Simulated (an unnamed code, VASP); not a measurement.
Cd3Se2 in VASP and in the unnamed code

```
CELL_PARAMETERS angstrom
4.45414 0.00000 0.00000
-2.22707 3.85740 0.00000
0.00000 0.00000 9.96955
ATOMIC_POSITIONS crystal
Cd 0.00000 0.00000 0.00000
Cd 0.33333 0.66667 0.60992
Cd 0.66667 0.33333 0.39008
Se 0.33333 0.66667 0.31876
Se 0.66667 0.33333 0.68124
```

Alike in both runs: functional PBE; k mesh 12 × 12 × 4; occupations gaussian, width 0.01 eV; no spin polarisation.

The unnamed code relaxed the structure, and its values are those at the end. VASP's run is a single point on that final structure, the one shown.

|  | VASP | unnamed code |
| --- | --- | --- |
| version | VASP 6.6.1 | unnamed code |
| potentials or method | VASP PAW PBE potentials, release 64 (Cd, Se) | scalar-relativistic, plane waves, PAW |
| plane-wave cutoff (eV) | 520 | 420 |
| valence electrons in the cell | 48 | 92 |

The unnamed code gave:

| Property | Result |
| --- | --- |
| gap on the k mesh at the Fermi level (eV) | 0.27 |
| least direct gap on the mesh (eV) | 0.63 |
| pressure (GPa) | 0.0 |
| rms of the force components (eV/Å) | 0.001 |

Q: Which values does VASP return?

A: gap on the k mesh at the Fermi level (eV): 0.27; least direct gap on the mesh (eV): 0.62; pressure (GPa): 0.2; rms of the force components (eV/Å): 0.015.

VASP's potentials hold 48 valence electrons a cell and the unnamed code's 92, so a difference there can come from the potentials and not from the codes.

Time and hardware:

- unnamed code: 252 s of wall time on 1 thread of an Arm Neoverse V2, started by `dft run input.yaml --threads 1 --pin off --max-ram 2560MiB --backend cpu --events-out ev --progress --plain --runs-dir out`.

Each run was timed once on a shared host, so it is rough. The unnamed code's time covers its whole relaxation, of 7 steps. The unnamed code was a development build. These times show the scale of the cost.
